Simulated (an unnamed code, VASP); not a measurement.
# Two plane-wave programs on InH2

```
In H
1.0
     4.66029    0.00000    0.00000
     0.00000    4.66029    0.00000
     0.00000    0.00000    3.13657
In H
2 4
Direct
  0.00000 0.00000 0.00000
  0.50000 0.50000 0.50000
  0.30530 0.30530 0.00000
  0.19470 0.80530 0.50000
  0.69470 0.69470 0.00000
  0.80530 0.19470 0.50000
```

Alike in both runs: task single point; functional PBE; k mesh 4 × 4 × 6; no spin polarisation.

```csv
,VASP,unnamed code
version,VASP 6.6.1,unnamed code
potentials or method,"VASP PAW PBE potentials, release 64 (In_d, H)",PAW plane waves
plane-wave cutoff (eV),500,420
occupations,"methfessel-paxton of order 1, width 0.062 eV","cold, width 0.062 eV"
valence electrons in the cell,30,30
```

The unnamed code gave:

| Property | Result |
| --- | --- |
| gap on the k mesh at the Fermi level (eV) | none |
| pressure (GPa) | 13.3 |
| traceless stress, the component that is largest in VASP (GPa) | 6.94 |
| rms of the force components (eV/Å) | 0.120 |

What did VASP give for the same quantities?

gap on the k mesh at the Fermi level (eV): none; pressure (GPa): 13.2; traceless stress, the component that is largest in VASP (GPa): 7.00; rms of the force components (eV/Å): 0.119.

Atom by atom the forces differ by 0.001 eV/Å (rms over components). A gap of «none» marks a metal or a gap that the smearing closes.

How long it took:

|  | VASP | unnamed code |
| --- | --- | --- |
| wall time | not given | 1.7 s |
| run on | 1 core | 1 thread |
| processor | Intel Xeon 8481C | Arm Neoverse V2 |
| launch command | `mpirun -np 1 vasp_std > vasp.out` | `dft run input.yaml --threads 1 --pin off --max-ram 2560MiB --backend cpu --events-out ev --progress --plain --runs-dir out` |

Each time is that of a single run on a shared host, so it is rough. A run may also have computed things that aren't shown. The unnamed code was a development build. These times show the scale of the cost.
